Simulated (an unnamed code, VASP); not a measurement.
One calculation of Ta4O, two programs

```
Ta O
1.0
     3.21094    0.00000    0.00000
     0.00000    3.21094    0.00000
     0.00000    0.00000    6.79133
Ta O
4 1
Cartesian
  0.0000 0.0000 3.3957
  1.6055 1.6055 5.3161
  1.6055 1.6055 1.4752
  0.0000 0.0000 0.0000
  1.6055 1.6055 3.3957
```

Change from the starting cell: strain -0.0750 x Voigt [0, 0, 1, 0, 0, 0], atoms carried along.

Alike in both runs: task single point; functional PBEsol; k mesh 14 × 14 × 8; occupations gaussian, width 0.15 eV; no spin polarisation.

|  | VASP | unnamed code |
| --- | --- | --- |
| version | VASP 6.6.1 | unnamed code |
| potentials or method | VASP PAW PBE potentials, release 64 (Ta_pv, O) | scalar-relativistic, plane waves, PAW |
| plane-wave cutoff (eV) | 520 | 420 |
| valence electrons in the cell | 50 | 58 |

```tsv
	VASP	unnamed code	unnamed code less VASP
gap on the k mesh at the Fermi level (eV)	none	none	-
pressure (GPa)	28.0	27.3	-0.73
traceless stress, the component that is largest in VASP (GPa)	23.40	22.98	-0.421
rms of the force components (eV/Å)	0.696	0.665	-0.0316
```

VASP's potentials were made for PBE, not for PBEsol. Atom by atom the forces differ by 0.032 eV/Å (rms over components). A gap of «none» marks a metal or a gap that the smearing closes. The functional is the same, so the differences come from potentials, cutoffs and numerics. VASP's potentials hold 50 valence electrons a cell and the unnamed code's 58, so a difference there can come from the potentials and not from the codes.

Neither program's run includes spin-orbit coupling.

Time and hardware:

- unnamed code: 10 s of wall time on 1 thread of an Intel Xeon 6975P-C (Granite Rapids), started by `dft run input.yaml --threads 1 --pin off --max-ram 2560MiB --backend cpu --events-out ev --progress --plain --runs-dir out`.

Each run was timed once on a shared host, so it is rough. A run may also have computed things that aren't shown. The unnamed code was a development build.
